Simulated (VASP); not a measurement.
Sb3Se2: single point with PBE

Crystal: Sb3Se2.

```
CELL_PARAMETERS angstrom
-4.13421 0.00000 0.00000
0.00000 7.16066 0.00000
2.06710 -1.19344 -9.64952
ATOMIC_POSITIONS crystal
Sb 0.79258 0.59753 0.58517
Sb 0.29258 0.09753 0.58517
Sb 0.70742 0.90247 0.41483
Sb 0.20742 0.40247 0.41483
Sb 0.00000 0.00000 0.00000
Sb 0.50000 0.50000 0.00000
Se 0.41425 0.80475 0.82850
Se 0.91425 0.30475 0.82850
Se 0.08575 0.69525 0.17150
Se 0.58575 0.19525 0.17150
```

| Item | Value |
| --- | --- |
| Program | VASP 6.6.1 |
| Task | single point |
| Functional | PBE |
| Potentials or basis | VASP PAW PBE potentials, release 64 (Sb, Se) |
| Cutoff | 500 eV |
| k mesh | 6 × 4 × 6 |
| Occupations | gaussian, width 0.2 eV |
| Spin | no spin polarisation |
| Dipole correction | no |
| Further INCAR settings | ALGO = Normal; EDIFF = 1e-06; NBANDS = 38 |

```json
{
  "Pressure": "0.0 GPa",
  "Largest force": "0.072 eV/Å",
  "Band gap on the k mesh": "zero (bands 27 and 28 overlap by 0.80 eV)"
}
```

Forces in eV/Å, atoms in the order of the input:
```
Sb   0.000 -0.020 -0.070
Sb   0.000 -0.020 -0.070
Sb   0.000  0.020  0.070
Sb   0.000  0.020  0.070
Sb   0.000  0.000  0.000
Sb   0.000  0.000  0.000
Se   0.000 -0.011  0.016
Se   0.000 -0.011  0.016
Se   0.000  0.011 -0.016
Se   0.000  0.011 -0.016
```

Stress tensor (GPa, compression positive):
```
 0.24  0.00  0.00
 0.00 -0.01  0.04
 0.00  0.04 -0.20
```

Levels at points of the mesh, in eV from the Fermi level:
| k point | band 25 | band 26 | band 27 | band 28 | band 29 | band 30 |
| --- | --- | --- | --- | --- | --- | --- |
| (0.00, 0.00, 0.00) | -0.21 | -0.21 | 0.32 | 0.64 | 1.16 | 1.39 |
| (0.50, 0.00, 0.00) | -0.46 | -0.46 | -0.36 | -0.36 | 2.04 | 2.04 |
| (0.00, 0.50, 0.00) | -0.62 | -0.62 | 0.15 | 0.15 | 1.56 | 1.56 |
| (0.50, 0.50, 0.00) | -1.19 | -0.89 | -0.38 | 0.32 | 1.16 | 1.64 |
| (0.00, 0.00, 0.50) | -0.38 | -0.32 | -0.31 | -0.04 | 1.64 | 1.91 |
| (0.00, 0.50, 0.50) | -0.87 | -0.87 | 0.23 | 0.23 | 1.79 | 1.79 |

Wall time 8.7 min on 1 thread of Oxide Virtual Turin-like Processor (shared host), peak memory 0.53 GiB.

Caveat: spin-orbit coupling is left out, which moves the levels of the heavy elements.
